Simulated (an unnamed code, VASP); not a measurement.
# One calculation of ZnS, two programs

The input INCAR:

```
SYSTEM = ZnS
PREC = Accurate
ENCUT = 600
EDIFF = 1E-6
ISMEAR = 0
SIGMA = 0.1
LREAL = .False.
LASPH = .True.
NELM = 80
ALGO = Normal
ISIF = 3
LWAVE = .False.
LCHARG = .False.
GGA = PE
IBRION = 2
NSW = 90
EDIFFG = -0.04
```

The input KPOINTS:

```
Automatic mesh
0
Gamma
  6 6 4
  0 0 0
```

POSCAR

```
ZnS
1.0
    2.2692584800     -2.3136964500      0.0000000000
    2.2692584800      2.3136964500      0.0000000000
    0.0000000000      0.0000000000      4.4785813600
Zn S
1 1
Direct
    0.5000000000      0.5000000000      0.5000000000
    0.5000000000      0.5000000000      0.0000000000
```

Input for the unnamed code:

```yaml
crystal:
  lattice:
    - [2.26925848, -2.31369645, 0.0]
    - [2.26925848, 2.31369645, 0.0]
    - [0.0, 0.0, 4.47858136]
  atoms:
    - { symbol: Zn, position: [0.5, 0.5, 0.5] }
    - { symbol: S, position: [0.5, 0.5, 0.0] }
basis:
  ecutwfc: 420
kpoints:
  mp_grid: { grid: [6, 6, 4] }
hamiltonian:
  xc: pbe
scf:
  occupations: { method: gaussian, width: 0.1 }
  lower_state_search: "off"
output:
  forces: true
  stress: true
  eigenvalues: true
relax:
  adjacent_minimum: "off"
  f_tol: 0.04
  max_steps: 70
  cell: { stress_tol: 0.4 }
```

Alike in both runs: task relaxation of cell and atoms; functional PBE; k mesh 6 × 6 × 4; occupations gaussian, width 0.1 eV; no spin polarisation.

```csv
,VASP,unnamed code
version,VASP 6.6.1,unnamed code
potentials or method,"VASP PAW PBE potentials, release 64 (Zn, S), cutoff 600 eV","scalar-relativistic, plane waves, PAW"
valence electrons in the cell,18,18
```

```csv
,VASP,unnamed code,unnamed code less VASP
"gap on the k mesh at the Fermi level, each at its own relaxed structure (eV)",0.95,1.11,+0.163
relaxed volume (Å³/atom),46.51,51.18,+4.668
relaxed cell length with the largest relative difference (Å),4.722,4.955,+0.2331
```

One of these differences is far larger than is usual between the two programs; its cause wasn't traced.

Noted on VASP's run: the volume moved by over 15 %.

Time and hardware:

|  | unnamed code | VASP |
| --- | --- | --- |
| wall time | 50 s | not given |
| run on | 1 thread | 1 core |
| processor | Arm Neoverse V2 | Intel Xeon Platinum 8259CL (Skylake/Cascade Lake) |
| launch command | `dft run input.yaml --threads 1 --pin off --max-ram 2560MiB --backend cpu --events-out ev --progress --plain --runs-dir out` | `mpirun -np 1 vasp_std > vasp.out` |

Each time is that of a single run on a shared host, so it is rough. The unnamed code's time covers its whole relaxation, of 20 steps. The unnamed code was a development build. These times show the scale of the cost.
